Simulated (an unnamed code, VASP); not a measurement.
## WSeS: VASP beside the unnamed code

```xyz
3
Lattice="3.1875 0.0000 0.0000 -1.5937 2.7604 0.0000 0.0000 0.0000 24.6000" Properties=species:S:1:pos:R:3 pbc="T T T"
S     1.5937    0.9201   14.0851
W     0.0000    1.8403   15.6221
Se    1.5937    0.9201   17.3337
```

Alike in both runs: task single point; functional PBEsol; dispersion D4; k mesh 12 × 12 × 1; occupations gaussian, width 0.04 eV; no spin polarisation.

```csv
,VASP,unnamed code
version,VASP 6.6.1,unnamed code
potentials or method,"VASP PAW PBE potentials, release 64 (S, W_sv, Se), cutoff 400 eV","scalar-relativistic, plane waves, PAW"
valence electrons in the cell,26,36
```

```csv
,VASP,unnamed code,unnamed code less VASP
gap on the k mesh at the Fermi level (eV),1.80,1.80,-0.001
least direct gap on the mesh (eV),1.91,1.91,+0.001
rms of the force components (eV/Å),0.026,0.012,-0.0137
```

VASP's potentials were made for PBE, not for PBEsol, and the unnamed code warns of the same on its side. Atom by atom the forces differ by 0.026 eV/Å (rms over components). VASP's potentials hold 26 valence electrons a cell and the unnamed code's 36, so a difference there can come from the potentials and not from the codes. The unnamed code's warnings: xc potential rough in thin density.

Neither program's run includes spin-orbit coupling.

Time and hardware:

- unnamed code: 6.8 s of wall time on 2 threads of an AMD EPYC 7R32 (Zen 2), started by `dft run input.yaml --threads 2 --pin off --max-ram 5120MiB --backend cpu --events-out ev --progress --plain --runs-dir out`.

Each run was timed once on a host shared with other jobs, which can slow it. A time includes anything else that the run computed. The unnamed code was a development build. These times show the scale of the cost.
